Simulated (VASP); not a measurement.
Input of a VASP 6.6.1 run:

INCAR

```
SYSTEM = PbS
PREC = Accurate ; ENCUT = 500
EDIFF = 1E-6 ; ISMEAR = 0
SIGMA = 0.02 ; LREAL = .FALSE.
LASPH = .TRUE. ; NELM = 120
ALGO = Normal ; ISIF = 2
LWAVE = .FALSE. ; LCHARG = .FALSE.
GGA = PE ; IVDW = 12
NBANDS = 17 ; GGA_COMPAT = .FALSE.
```

File KPOINTS:

```
regular mesh
0
G
  10 10 10
  0 0 0
```

Contents of POSCAR:

```
PbS
1.0
    0.0000000000      2.8760772319      2.8760772319
    2.8760772319      0.0000000000      2.8760772319
    2.8760772319      2.8760772319      0.0000000000
Pb S
1 1
Direct
    0.0000000000      0.0000000000      0.0000000000
    0.5000000000      0.5000000000      0.5000000000
```

Potentials or basis: VASP PAW PBE potentials, release 64 (Pb_d, S).

Run with:

```console
$ cat potpaw_PBE.64/Pb_d/POTCAR potpaw_PBE.64/S/POTCAR > POTCAR
$ mpirun -np 1 vasp_std > vasp.out
```

Problem. Predict the dispersion energy per atom.

Solution. -0.381 eV.

Problem. Predict the band gap on the k mesh.

Solution. 0.02 eV.

Caveat: spin-orbit coupling is left out, which moves the levels of the heavy elements. A k mesh can miss the band edges.

A run of the PBE+D3(BJ) single point behind this (2 atoms in its input) took 40 s on one MPI rank of Intel Xeon 8481C. The host was shared with other jobs.
